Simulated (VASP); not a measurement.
# TiSi2 (Fddd) in VASP: further runs, part 2 of 2

VASP 6.6.1. The steps go on from the part before.

## 3. Single point, PBE+U

Input file INCAR:

```
SYSTEM = TiSi2
ALGO = Normal
EDIFF = 1E-7
ENCUT = 520
GGA = PE
ISIF = 2
ISMEAR = -1
LASPH = .TRUE.
LCHARG = .FALSE.
LDAU = .TRUE.
LDAUJ = 0 0
LDAUL = 2 -1
LDAUPRINT = 1
LDAUTYPE = 2
LDAUU = 3 0
LMAXMIX = 4
LREAL = .FALSE.
LWAVE = .FALSE.
NBANDS = 29
NELM = 150
PREC = Accurate
SIGMA = 0.05
```

Input file KPOINTS:

```
k-points
0
G
  7 7 7
  0 0 0
```

Input file POSCAR:

```
TiSi2
1.0
    0.0000000000      4.1175163063      4.2628978354
    2.3895119538      0.0000000000      4.2628978354
    2.3895119538      4.1175163063      0.0000000000
Ti Si
2 4
Direct
    0.7500000000      0.7500000000      0.7500000000
    0.5000000000      0.5000000000      0.5000000000
    0.4125656100      0.0874343900      0.4125656100
    0.0874343900      0.4125656100      0.0874343900
    0.1625656100      0.8374343900      0.1625656100
    0.8374343900      0.1625656100      0.8374343900
```

Potentials or basis: VASP PAW PBE potentials, release 64 (Ti_sv, Si).

Command:

```
> cat potpaw_PBE.64/Ti_sv/POTCAR potpaw_PBE.64/Si/POTCAR > POTCAR
> mpirun -np 1 vasp_std > vasp.out
```

OUTCAR:

```text
SYSTEM = TiSi2
   EDIFF = 1E-7
   ENCUT = 520
   GGA = PE
   ISIF = 2
   ISMEAR = -1
   LASPH = .TRUE.
   LREAL = .FALSE.
   NELM = 150
   PREC = Accurate

 ion  position               nearest neighbor table
   1  0.750  0.750  0.750-   6 2.55   5 2.55   6 2.55   5 2.55   3 2.74   3 2.74   4 2.74   4 2.74
                             3 2.78   4 2.78
   2  0.500  0.500  0.500-   4 2.55   3 2.55   4 2.55   3 2.55   5 2.74   5 2.74   6 2.74   6 2.74
                             5 2.78   6 2.78
   3  0.413  0.087  0.413-   6 2.52   6 2.52   2 2.55   2 2.55   4 2.68   1 2.74   1 2.74   1 2.78
                             4 2.79   4 2.79
[... 1055 lines left out ...]
  Total        3.1798072      2.2019705      3.5182994      0.0000000      0.0000000      0.0000000
  in kB       60.7340042     42.0574198     67.1991713      0.0000000      0.0000000      0.0000000
  external PRESSURE =      56.6635317 kB  Pullay stress =       0.0000000 kB

 VOLUME and BASIS-vectors are now :
 -----------------------------------------------------------------------------
  energy-cutoff  :      520.00
  volume of cell :       83.88
      direct lattice vectors                 reciprocal lattice vectors
     0.000000000  4.117516306  4.262897835    -0.209247750  0.121432427  0.117291106
     2.389511954  0.000000000  4.262897835     0.209247750 -0.121432427  0.117291106
     2.389511954  4.117516306  0.000000000     0.209247750  0.121432427 -0.117291106

 POSITION                                       TOTAL-FORCE (eV/Angst)
 -----------------------------------------------------------------------------------
      3.58427      6.17627      6.39435         0.000000     -0.000000      0.000000
      2.38951      4.11752      4.26290        -0.000000     -0.000000     -0.000000
      1.19476      3.39749      2.13145        -0.000000     -0.080502     -0.000000
      1.19476      0.72003      2.13145        -0.000000      0.080502     -0.000000
      2.38951      1.33873      4.26290         0.000000     -0.080502     -0.000000
      2.38951      6.89630      4.26290         0.000000      0.080502     -0.000000
 -----------------------------------------------------------------------------------
    total drift:                               -0.000000     -0.000000      0.000000

  FREE ENERGIE OF THE ION-ELECTRON SYSTEM (eV)
  ---------------------------------------------------
  free  energy   TOTEN  =       -35.8467846211 eV

  energy  without entropy=      -35.8268108233  energy(sigma->0) =      -35.83679772
```

OSZICAR:

```text
N       E                     dE             d eps       ncg     rms          rms(c)
DAV:   1     0.394642306889E+03    0.39464E+03   -0.18735E+04  3712   0.147E+03
DAV:   2     0.606222752012E+01   -0.38858E+03   -0.37809E+03  3737   0.432E+02
DAV:   3    -0.371770415465E+02   -0.43239E+02   -0.42344E+02  6210   0.121E+02
DAV:   4    -0.405423471323E+02   -0.33653E+01   -0.33457E+01  5352   0.301E+01
DAV:   5    -0.407331465559E+02   -0.19080E+00   -0.19075E+00  5634   0.607E+00    0.187E+01
DAV:   6    -0.363658771113E+02    0.43673E+01   -0.39418E+01  5306   0.449E+01    0.697E+00
DAV:   7    -0.359163264975E+02    0.44955E+00   -0.64733E+00  5029   0.187E+01    0.487E+00
DAV:   8    -0.358853847668E+02    0.30942E-01   -0.99398E-01  5391   0.766E+00    0.188E+00
DAV:   9    -0.358465312850E+02    0.38853E-01   -0.32923E-01  5169   0.462E+00    0.533E-01
DAV:  10    -0.358472481969E+02   -0.71691E-03   -0.10537E-02  4791   0.714E-01    0.283E-01
DAV:  11    -0.358470365784E+02    0.21162E-03   -0.10112E-02  5477   0.711E-01    0.195E-01
DAV:  12    -0.358467974331E+02    0.23915E-03   -0.24890E-03  5235   0.389E-01    0.402E-02
DAV:  13    -0.358467852597E+02    0.12173E-04   -0.12224E-04  4951   0.946E-02    0.179E-02
DAV:  14    -0.358467853327E+02   -0.72980E-07   -0.69368E-06  4885   0.206E-02    0.694E-03
DAV:  15    -0.358467845592E+02    0.77341E-06   -0.26255E-06  5273   0.122E-02    0.203E-03
DAV:  16    -0.358467846211E+02   -0.61832E-07   -0.18283E-07  3755   0.269E-03
   1 F= -.35846785E+02 E0= -.35836798E+02  d E =-.199738E-01
```

It took 94 s on 1 thread of Intel Xeon 6975P-C (Granite Rapids), shared host; peak memory 0.3 GiB.

What came out:

* Free energy: -35.8468 eV
* Pressure: 5.7 GPa
* Largest force: 0.081 eV/Å
* Band gap on the k mesh: zero (bands 20 and 21 overlap by 1.91 eV)

Forces in eV/Å, atoms in the order of the input:
```
Ti   0.000  0.000  0.000
Ti   0.000  0.000  0.000
Si   0.000 -0.081  0.000
Si   0.000  0.081  0.000
Si   0.000 -0.081  0.000
Si   0.000  0.081  0.000
```

Stress tensor (GPa, compression positive):
```
6.07 0.00 0.00
0.00 4.21 0.00
0.00 0.00 6.72
```

Levels at points of the mesh, in eV from the Fermi level:
| k point | band 16 | band 17 | band 18 | band 19 | band 20 | band 21 | band 22 | band 23 | band 24 | band 25 |
| --- | --- | --- | --- | --- | --- | --- | --- | --- | --- | --- |
| (0.00, 0.00, 0.00) | -2.70 | -2.35 | -2.24 | -1.94 | -1.55 | -0.93 | 2.23 | 3.14 | 3.28 | 3.32 |

Eigenvalues of the final occupation matrices:
```tsv
site	spin	trace	eigenvalues
site 1 d	1	0.99	0.17 0.19 0.20 0.20 0.24
site 1 d	2	0.99	0.17 0.19 0.20 0.20 0.24
site 2 d	1	0.99	0.17 0.19 0.20 0.20 0.24
site 2 d	2	0.99	0.17 0.19 0.20 0.20 0.24
```

Caveat: the cell stands under pressure; U without spin polarisation on a metal has little footing; the U is typed as a test and isn't derived for this compound.

## 4. Single point, PBE+U

Input file INCAR:

```
ALGO     = Normal         # electronic algorithm
EDIFF    = 1E-7           # SCF threshold, eV
ENCUT    = 520            # plane-wave cutoff, eV
GGA      = PE             # functional
ISIF     = 2              # what is computed and relaxed
ISMEAR   = -1             # smearing method
LASPH    = T              # aspherical terms in the spheres
LCHARG   = T              # write CHGCAR
LDAU     = T              # DFT+U
LDAUJ    = 0 0          
LDAUL    = 2 -1           # shell
LDAUPRINT= 1            
LDAUTYPE = 2            
LDAUU    = 4 0            # U, eV
LELF     = T              # ELF
LMAXMIX  = 4              # l up to which the mixer works
LREAL    = F              # projectors in reciprocal space
LVHAR    = T            
LWAVE    = F              # write WAVECAR
NBANDS   = 29             # bands
NELM     = 150            # most SCF steps
PREC     = Accurate       # precision mode
SIGMA    = 0.05           # smearing width, eV
```

Input file KPOINTS:

```
k-points
0
Gamma
  7 7 7
```

POSCAR is that of step 3.

Command:

```
> cat potpaw_PBE.64/Ti_sv/POTCAR potpaw_PBE.64/Si/POTCAR > POTCAR
> mpirun -np 1 vasp_std > vasp.out
```

It took 1.7 min on 1 thread of Intel Xeon 6975P-C (Granite Rapids), shared host; peak memory 0.3 GiB.

The run converged. Its results:

```yaml
Free_energy: -34.2788 eV
Pressure: 6.9 GPa
Largest_force: 0.114 eV/Å
Band_gap_on_the_k_mesh: zero (bands 20 and 21 overlap by 1.94 eV)
```

Forces on the atoms (eV/Å):
```
Ti   0.000  0.000  0.000
Ti   0.000  0.000  0.000
Si   0.000 -0.114  0.000
Si   0.000  0.114  0.000
Si   0.000 -0.114  0.000
Si   0.000  0.114  0.000
```

Stress tensor (GPa, compression positive):
```
7.37 0.00 0.00
0.00 5.41 0.00
0.00 0.00 7.99
```

Levels at points of the mesh, in eV from the Fermi level:
| k point | band 17 | band 18 | band 19 | band 20 | band 21 | band 22 | band 23 | band 24 |
| --- | --- | --- | --- | --- | --- | --- | --- | --- |
| (0.00, 0.00, 0.00) | -2.38 | -2.29 | -2.00 | -1.63 | -0.93 | 2.29 | 3.08 | 3.25 |

Eigenvalues of the final occupation matrices:
```
    site  spin  trace               eigenvalues
site 1 d     1   0.97  0.16 0.18 0.19 0.20 0.24
site 1 d     2   0.97  0.16 0.18 0.19 0.20 0.24
site 2 d     1   0.97  0.16 0.18 0.19 0.20 0.24
site 2 d     2   0.97  0.16 0.18 0.19 0.20 0.24
```

Caveat: the cell stands under pressure; U without spin polarisation on a metal has little footing; the U is typed as a test and isn't derived for this compound.

## 5. Overview

```csv
U,gap on the mesh (eV),pressure (GPa),largest force (eV/Å)
Ti d U = 1.0 eV,none,3.3,0.01
Ti d U = 3.0 eV,none,5.7,0.08
Ti d U = 4.0 eV,none,6.9,0.11
```

Alike in all rows: task single point; level PBE+U; potentials or basis VASP PAW PBE potentials, release 64 (Ti_sv, Si); no spin polarisation; cell as given; k mesh 7 × 7 × 7; cutoff (eV) 520; smearing fermi-dirac 0.05 eV.

Caveats: the cell stands under pressure; U without spin polarisation on a metal has little footing; the U is typed as a test and isn't derived for this compound.

Total energies depend on the potentials used, so only differences within one code and one set of settings carry meaning.
